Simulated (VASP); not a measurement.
# Ag in VASP: single point with PBEsol

Aim: the single point of Ag with PBEsol.

Program: VASP 6.6.1. These are calculated values, not measurements. Logs are shortened: lines on timing, memory, paths and dates and some standing lists are left out, and cuts for length are marked.

### 1 The cell of the first run

The cell holds a slab with vacuum, 4 atoms: a = 2.926 Å, b = 2.926 Å, c = 29.552 Å, α = 90.00°, β = 90.00°, γ = 120.00°.

### 2 Single point, PBEsol

File INCAR:

```
SYSTEM = Ag
ALGO     = Normal         ! electronic algorithm
DIPOL    = 0.5 0.5 0.664
EDIFF    = 1E-6           ! SCF threshold, eV
ENCUT    = 400            ! plane-wave cutoff, eV
GGA      = PS             ! functional
GGA_COMPAT= .False.      
IDIPOL   = 3            
ISIF     = 2              ! what is computed and relaxed
ISMEAR   = 1              ! smearing method
LASPH    = .True.         ! aspherical terms in the spheres
LCHARG   = .True.         ! write CHGCAR
LDIPOL   = .True.       
LELF     = .True.         ! ELF
LREAL    = .False.        ! projectors in reciprocal space
LVACPOTAV= .True.       
LVHAR    = .True.       
LWAVE    = .False.        ! write WAVECAR
NBANDS   = 30             ! bands
NELM     = 120            ! most SCF steps
NELMDL   = -8           
PREC     = Accurate       ! precision mode
SIGMA    = 0.1            ! smearing width, eV
```

File KPOINTS:

```
k-points
0
Gamma
  15 15 1
  0 0 0
```

File POSCAR:

```
Ag
1.0
    2.9261087287      0.0000000000      0.0000000000
   -1.4630543644      2.5340844933      0.0000000000
    0.0000000000      0.0000000000     29.5520045009
Ag
4
Direct
    0.3333333333      0.6666666667      0.5483203794
    1.0000000000      0.0000000000      0.6250947149
    0.6666666667      0.3333333333      0.7031328095
    0.3333333333      0.6666666667      0.7803852771
```

Potentials or basis: VASP PAW PBE potentials, release 64 (Ag).

Started as:

```sh
cat potpaw_PBE.64/Ag/POTCAR > POTCAR
mpirun -np 1 vasp_std > vasp.out
```

OUTCAR:

```text
SYSTEM = Ag
   EDIFF = 1E-6
   ENCUT = 400
   GGA = PS
   ISIF = 2
   ISMEAR = 1
   LASPH = .True.
   LREAL = .False.
   NELM = 120
   NELMDL = -8
   PREC = Accurate

 ion  position               nearest neighbor table
   1  0.333  0.667  0.548-   2 2.83   2 2.83   2 2.83
   2  0.000  0.000  0.625-   1 2.83   1 2.83   1 2.83   3 2.86   3 2.86   3 2.86
   3  0.667  0.333  0.703-   4 2.84   4 2.84   4 2.84   2 2.86   2 2.86   2 2.86
   4  0.333  0.667  0.780-   3 2.84   3 2.84   3 2.84

  LATTYP: Found a hexagonal cell.
 ALAT       =     2.9261087287
 C/A-ratio  =    10.0994211907

  Lattice vectors:

 A1 = (   2.9261087287,   0.0000000000,   0.0000000000)
 A2 = (  -1.4630543644,   2.5340844933,   0.0000000000)
 A3 = (   0.0000000000,   0.0000000000,  29.5520045009)

Analysis of symmetry for initial positions (statically):
=====================================================================
 Subroutine PRICEL returns:
 Original cell was already a primitive cell.

 Routine SETGRP: Setting up the symmetry group for a
 hexagonal supercell.

 Subroutine GETGRP returns: Found  6 space group operations
 (whereof  6 operations were pure point group operations)
 out of a pool of 24 trial point group operations.

The static configuration has the point symmetry C_3v.

Analysis of symmetry for dynamics (positions and initial velocities):
=====================================================================
 Subroutine PRICEL returns:
 Original cell was already a primitive cell.

 Routine SETGRP: Setting up the symmetry group for a
 hexagonal supercell.

 Subroutine GETGRP returns: Found  6 space group operations
 (whereof  6 operations were pure point group operations)
 out of a pool of 24 trial point group operations.

The dynamic configuration has the point symmetry C_3v.

 Subroutine INISYM returns: Found  6 space group operations
 (whereof  6 operations are pure point group operations),
 and found     1 'primitive' translations

----------------------------------------------------------------------------------------

                                     Primitive cell

  volume of cell :     219.1283

  direct lattice vectors                    reciprocal lattice vectors
     2.926108729  0.000000000  0.000000000     0.341750800  0.197309917  0.000000000
    -1.463054364  2.534084493  0.000000000     0.000000000  0.394619833  0.000000000
     0.000000000  0.000000000 29.552004501     0.000000000  0.000000000  0.033838652

  length of vectors
     2.926108729  2.926108729 29.552004501     0.394619833  0.394619833  0.033838652

  position of ions in fractional coordinates (direct lattice)
     0.333333333  0.666666667  0.548320379
     0.000000000  0.000000000  0.625094715
     0.666666667  0.333333333  0.703132809
     0.333333333  0.666666667  0.780385277

  ion indices of the primitive-cell ions
   primitive index   ion index
                 1           1
                 2           2
                 3           3
                 4           4

----------------------------------------------------------------------------------------

 KPOINTS: k-points

Automatic generation of k-mesh.
 Grid dimensions read from file:
 generate k-points for:   15   15    1

 Generating k-lattice:

  Cartesian coordinates                     Fractional coordinates (reciprocal lattice)
     0.022783387  0.013153994  0.000000000     0.066666667  0.000000000  0.000000000
     0.000000000  0.026307989  0.000000000     0.000000000  0.066666667  0.000000000
     0.000000000  0.000000000  0.033838652     0.000000000  0.000000000  1.000000000

  Length of vectors
     0.026307989  0.026307989  0.033838652

  Shift w.r.t. Gamma in fractional coordinates (k-lattice)
     0.000000000  0.000000000  0.000000000

 Subroutine IBZKPT returns following result:
 ===========================================

 Found     27 irreducible k-points:

 Following reciprocal coordinates:
            Coordinates               Weight
  0.000000  0.000000  0.000000      1.000000
  0.066667 -0.000000  0.000000      6.000000
  0.133333 -0.000000  0.000000      6.000000
  0.200000 -0.000000  0.000000      6.000000
  0.266667 -0.000000  0.000000      6.000000
  0.333333 -0.000000  0.000000      6.000000
[... 16 lines left out ...]
  0.333333  0.200000  0.000000     12.000000
  0.400000  0.200000  0.000000      6.000000
 [... further k-points ...]
   k-points           NKPTS =     27   k-points in BZ     NKDIM =     27   number of bands    NBANDS=     30
   number of dos      NEDOS =    301   number of ions     NIONS =      4
   total plane-waves  NPLWV =  78400
   dimension x,y,z NGX =    20 NGY =   20 NGZ =  196
   dimension x,y,z NGXF=    40 NGYF=   40 NGZF=  392
   ions per type =               4
   NGX,Y,Z   is equivalent  to a cutoff of  11.36, 11.36, 11.03 a.u.
   NGXF,Y,Z  is equivalent  to a cutoff of  22.73, 22.73, 22.05 a.u.
 SYSTEM =  Ag
   PREC   = accura    normal or accurate (medium, high low for compatibility)
   ISTART =      0    job   : 0-new  1-cont  2-samecut
   ICHARG =      2    charge: 1-file 2-atom 10-const
   ISPIN  =      1    spin polarized calculation?
   LNONCOLLINEAR =      F non collinear calculations
   LSORBIT =      F    spin-orbit coupling
   LASPH  =      T    aspherical Exc in radial PAW
   ENCUT  =  400.0 eV  29.40 Ry    5.42 a.u.   4.77  4.77 48.19*2*pi/ulx,y,z
   NELM   =    120;   NELMIN=  2; NELMDL= -8     # of ELM steps
   EDIFF  = 0.1E-05   stopping-criterion for ELM
   LREAL  =      F    real-space projection
   EDIFFG = 0.1E-04   stopping-criterion for IOM
   NSW    =      0    number of steps for IOM
   IBRION =     -1    ionic relax: 0-MD 1-quasi-New 2-CG
   NFREE  =      0    steps in history (QN), initial steepest desc. (CG)
   ISIF   =      2    stress and relaxation
   ISYM   =      2    0-nonsym 1-usesym 2-fastsym
   POTIM  = 0.5000    time-step for ionic-motion
   TEBEG  =    0.0;   TEEND  =   0.0 temperature during run
   PSTRESS=    0.0 pullay stress
   NELECT =      44.0000    total number of electrons
   NUPDOWN=      -1.0000    fix difference up-down
   EMIN   =  10.00;   EMAX   =-10.00  energy-range for DOS
   EFERMI =   0.00;   METHOD = LEGACY
   ISMEAR =     1;   SIGMA  =   0.10  broadening in eV -4-tet -1-fermi 0-gaus
   EFERMI_NEDOS =   21; number of points for ismear=-14 and -15
   IALGO  =     38    algorithm
   IMIX   =      4    mixing-type and parameters
     AMIX     =   0.40;   BMIX     =  1.00
     AMIX_MAG =   1.60;   BMIX_MAG =  1.00
  volume/ion in A,a.u.               =      54.78       369.69
  Fermi-wavevector in a.u.,A,eV,Ry     =   0.958649  1.811584 12.503858  0.919008
  Thomas-Fermi vector in A             =   2.087775
   LORBIT       =      0    0 simple, 1 ext, 2 COOP (PROOUT), +10 PAW based schemes
   GGA     = PS    functional components
   LHFCALC =     F    Hartree Fock is set to
   AEXX    =    0.0000 exact exchange contribution
   IVDW    =     0    specifies the selected vdW correction
   LEPSILON=     F    determine dielectric tensor
   LRPA    =     F    only Hartree local field effects (RPA)
 non-spin polarized calculation
 Methfessel and Paxton  Order N= 1 SIGMA  =   0.10
  energy-cutoff  :      400.00
  volume of cell :      219.13
 maximum number of plane-waves:      4021
 NGX is ok and might be reduce to    20

 dipolmoment           0.000000      0.000000     -0.007595 electrons x Angstroem

 number of electron      43.9999999 magnetization

 dipolmoment           0.000000      0.000000      0.000297 electrons x Angstroem

 Free energy of the ion-electron system (eV)
  ---------------------------------------------------
  ext. energy  EPLUGINS =         0.00000000
  ---------------------------------------------------
  free energy    TOTEN  =       -12.25727696 eV

  energy without entropy =      -12.25562506  energy(sigma->0) =      -12.25672633

 E-fermi :  -0.4201     XC(G=0):  -4.4367

 val. band max:       -0.6390461902   @ k =   0.4000   0.0667   0.0000
 cond. band min:      -0.4154480074   @ k =   0.2000   0.2000   0.0000
 fundamental gap:      0.2235981828
 Fermi energy:        -0.4200785386

 k-point     1 :       0.0000    0.0000    0.0000
  band No.  band energies     occupation
      1      -8.0280      2.00000
      2      -7.0588      2.00000
      3      -6.7400      2.00000
      4      -6.5386      2.00000
      5      -5.3459      2.00000
      6      -5.3459      2.00000
[... 22 lines left out ...]
     29       4.6520      0.00000
     30       5.6833      0.00000

 k-point     2 :       0.0667   -0.0000    0.0000
  band No.  band energies     occupation
      1      -7.9114      2.00000
      2      -6.9573      2.00000
      3      -6.6586      2.00000
      4      -6.4539      2.00000
      5      -5.4304      2.00000
      6      -5.3807      2.00000
[... 22 lines left out ...]
     29       4.7450      0.00000
     30       5.7866      0.00000

 k-point     3 :       0.1333   -0.0000    0.0000
  band No.  band energies     occupation
      1      -7.5812      2.00000
      2      -6.6949      2.00000
      3      -6.4414      2.00000
      4      -6.2398      2.00000
      5      -5.6040      2.00000
      6      -5.4729      2.00000
[... 22 lines left out ...]
     29       5.0255      0.00000
     30       6.0965      0.00000

 k-point     4 :       0.2000   -0.0000    0.0000
  band No.  band energies     occupation
      1      -7.1200      2.00000
      2      -6.4485      2.00000
      3      -6.2311      2.00000
      4      -6.0223      2.00000
      5      -5.7451      2.00000
      6      -5.5793      2.00000
[... 22 lines left out ...]
     29       5.4987      0.00000
     30       6.6097      0.00000

 k-point     5 :       0.2667   -0.0000    0.0000
  band No.  band energies     occupation
      1      -6.7467      2.00000
      2      -6.4471      2.00000
      3      -6.2599      2.00000
      4      -6.0282      2.00000
      5      -5.8474      2.00000
      6      -5.6747      2.00000
[... 22 lines left out ...]
     29       6.1717      0.00000
     30       7.2945      0.00000
[... 526 lines left out ...]
     29       7.2439      0.00000
     30       7.3431      0.00000

 k-point    22 :       0.2667    0.2000    0.0000
  band No.  band energies     occupation
      1      -6.3977      2.00000
      2      -6.3453      2.00000
      3      -6.1937      2.00000
      4      -5.9534      2.00000
      5      -5.7626      2.00000
      6      -5.7429      2.00000
[... 22 lines left out ...]
     29       7.1969      0.00000
     30       7.7048      0.00000

 k-point    23 :       0.3333    0.2000    0.0000
  band No.  band energies     occupation
      1      -6.4880      2.00000
      2      -6.3562      2.00000
      3      -6.2589      2.00000
      4      -5.9885      2.00000
      5      -5.8201      2.00000
      6      -5.7788      2.00000
[... 22 lines left out ...]
     29       7.0759      0.00000
     30       7.6414      0.00000

 k-point    24 :       0.4000    0.2000    0.0000
  band No.  band energies     occupation
      1      -6.5226      2.00000
      2      -6.3573      2.00000
      3      -6.2838      2.00000
      4      -5.9860      2.00000
      5      -5.8808      2.00000
      6      -5.7907      2.00000
[... 22 lines left out ...]
     29       6.7351      0.00000
     30       7.3609      0.00000

 [... further k-points ...]

------------------------ aborting loop because EDIFF is reached ----------------------------------------

  FORCE on cell =-STRESS in cart. coord.  units (eV):
  Direction    XX          YY          ZZ          XY          YZ          ZX
  --------------------------------------------------------------------------------------
  -------------------------------------------------------------------------------------
  Total       -2.8269142     -2.8269142     -0.3264866      0.0000000      0.0000000      0.0000000
  in kB      -20.6692498    -20.6692498     -2.3871375      0.0000000      0.0000000      0.0000000
  external PRESSURE =     -14.5752124 kB  Pullay stress =       0.0000000 kB

 VOLUME and BASIS-vectors are now :
 -----------------------------------------------------------------------------
  energy-cutoff  :      400.00
  volume of cell :      219.13
      direct lattice vectors                 reciprocal lattice vectors
     2.926108729  0.000000000  0.000000000     0.341750800  0.197309917  0.000000000
    -1.463054364  2.534084493  0.000000000     0.000000000  0.394619833  0.000000000
     0.000000000  0.000000000 29.552004501     0.000000000  0.000000000  0.033838652

 POSITION                                       TOTAL-FORCE (eV/Angst)
 -----------------------------------------------------------------------------------
     -0.00000      1.68939     16.20397        -0.000000      0.000000     -0.016161
      0.00000      0.00000     18.47280        -0.000000      0.000000      0.056906
      1.46305      0.84469     20.77898         0.000000      0.000000     -0.005923
     -0.00000      1.68939     23.06195         0.000000     -0.000000     -0.034822
 -----------------------------------------------------------------------------------
    total drift:                                0.000000     -0.000000     -0.000846

  FREE ENERGIE OF THE ION-ELECTRON SYSTEM (eV)
  ---------------------------------------------------
  free  energy   TOTEN  =       -12.2572769645 eV

  energy  without entropy=      -12.2556250647  energy(sigma->0) =      -12.25672633

 vacuum level on the upper side and lower side of the slab         4.010         4.003
```

Wall time 3.7 min (1 thread of Intel Xeon (Emerald Rapids), shared host); peak memory 0.3 GiB.

Results:

```yaml
Free_energy: -12.2573 eV
Largest_force: 0.057 eV/Å
Band_gap_on_the_k_mesh: zero (bands 22 and 23 overlap by 6.21 eV)
```

Forces in eV/Å, atoms in the order of the input:
```
Ag   0.000  0.000 -0.016
Ag   0.000  0.000  0.057
Ag   0.000  0.000 -0.006
Ag   0.000  0.000 -0.035
```

Levels at points of the mesh, in eV from the Fermi level:
| k point | band 19 | band 20 | band 21 | band 22 | band 23 | band 24 | band 25 | band 26 |
| --- | --- | --- | --- | --- | --- | --- | --- | --- |
| (0.00, 0.00, 0.00) | -3.40 | -3.35 | -3.35 | -3.08 | -3.08 | -0.95 | 0.30 | 4.12 |

Caveat: the PAW data sets were made with another functional, which shifts forces and pressure a little.

The gap in the log of VASP goes by the Fermi energy; the results here count the filled bands.